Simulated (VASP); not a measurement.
## CoPtO2: single point with PBEsol

CoPtO2:

```xyz
4
Lattice="1.4051 0.8112 5.8989 -1.4051 0.8112 5.8989 0.0000 -1.6225 5.8989" Properties=species:S:1:pos:R:3 pbc="T T T"
Co    0.0000    0.0000    8.8483
Pt    0.0000    0.0000    0.0000
O     0.0000    0.0000   15.7104
O     0.0000    0.0000    1.9862
```

```yaml
Program: VASP 6.6.1
Task: single point
Functional: PBEsol
Potentials_or_basis: VASP PAW PBE potentials, release 64 (Co, Pt, O)
Cutoff: 520 eV
k_mesh: 18 × 18 × 18
Occupations: gaussian, width 0.15 eV
Spin: no spin polarisation
Dipole_correction: no
Further_INCAR_settings: ALGO = Normal; EDIFF = 1e-06; NBANDS = 24
```

| Property | Result |
| --- | --- |
| Pressure | 0.2 GPa |
| Largest force | 0.010 eV/Å |
| Band gap on the k mesh | zero (an odd number of electrons rules out a gap without spin polarisation) |

Forces in eV/Å, atoms in the order of the input:
```
Co   0.000  0.000  0.000
Pt   0.000  0.000  0.000
O    0.000  0.000 -0.010
O    0.000  0.000  0.010
```

Stress tensor (GPa, compression positive):
```
-0.13  0.00  0.00
 0.00 -0.13  0.00
 0.00  0.00  0.75
```

Levels at points of the mesh, in eV from the Fermi level:
```
           k point  band 12  band 13  band 14  band 15  band 16  band 17  band 18  band 19  band 20  band 21
(0.00, 0.00, 0.00)    -1.95    -1.95    -1.65    -1.65    -1.50     1.90     1.90     2.86     5.41     9.06
(0.50, 0.00, 0.00)    -1.45    -1.21    -0.96     0.07     1.04     1.31     1.35     2.42     7.18     9.90
(0.50, 0.50, 0.00)    -1.85    -1.20    -1.00     0.07     0.17     1.77     2.27     2.41     7.89     8.89
(0.50, 0.50, 0.50)    -1.87    -1.87    -0.84    -0.73    -0.73     1.43     1.43     4.07     4.45     8.59
```

Run time: 37 min on 1 thread of Intel(R) Xeon(R) Platinum 8259CL CPU @ 2.50GHz (Skylake/Cascade Lake) (shared host), peak memory 0.79 GiB.

Caveat: the PAW data sets were made with another functional, which shifts forces and pressure a little; spin-orbit coupling is left out, which moves the levels of the heavy elements; an odd number of electrons without spin polarisation forces a metal; a magnetic or distorted state may lie lower; the run has no spin polarisation; semilocal functionals often make such compounds metallic where correlation or magnetic order opens a gap, which also shifts bond lengths. Spin polarisation is off, so any magnetic state and its effect on volume and gap are missing.
